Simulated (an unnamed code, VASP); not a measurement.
**Two plane-wave programs on Zn2C**

```xyz
3
Lattice="2.5354 0.0000 0.0000 -1.2677 2.1957 0.0000 0.0000 0.0000 31.1821" Properties=species:S:1:pos:R:3 pbc="T T T"
Zn    1.2677    2.1957   10.6373
Zn    0.0000    0.0000    6.3627
C     0.0000    0.0000    8.5000
```

Alike in both runs: functional PBE; k mesh 6 × 6 × 1; occupations gaussian, width 0.1 eV; no spin polarisation.

The unnamed code relaxed the structure, and its values are those at the end. VASP's run is a single point on that final structure, the one shown.

|  | VASP | unnamed code |
| --- | --- | --- |
| version | VASP 6.6.1 | unnamed code |
| potentials or method | VASP PAW PBE potentials, release 64 (Zn, C) | scalar-relativistic, plane waves, PAW |
| plane-wave cutoff (eV) | 520 | 420 |
| valence electrons in the cell | 28 | 28 |

```tsv
	VASP	unnamed code	unnamed code less VASP
gap on the k mesh at the Fermi level (eV)	none	none	-
rms of the force components (eV/Å)	0.007	0.004	-0.0035
```

A gap of «none» marks a metal or a gap that the smearing closes. The unnamed code's warnings: slab cell height set.

The k mesh is coarse, so the values compare programs but aren't converged.

How long it took:

|  | unnamed code | VASP |
| --- | --- | --- |
| wall time | 56 s | not given |
| run on | 1 thread | 1 core |
| processor | Arm Neoverse V1 | Intel Xeon Platinum 8259CL (Skylake/Cascade Lake) |
| launch command | `dft run input.yaml --threads 1 --pin off --max-ram 2048MiB --backend cpu --events-out ev --progress --plain --runs-dir out` | `mpirun -np 1 vasp_std > vasp.out` |

Each time is that of a single run on a shared host, so it is rough. The unnamed code's time covers its whole relaxation, of 11 steps. The unnamed code was a development build.
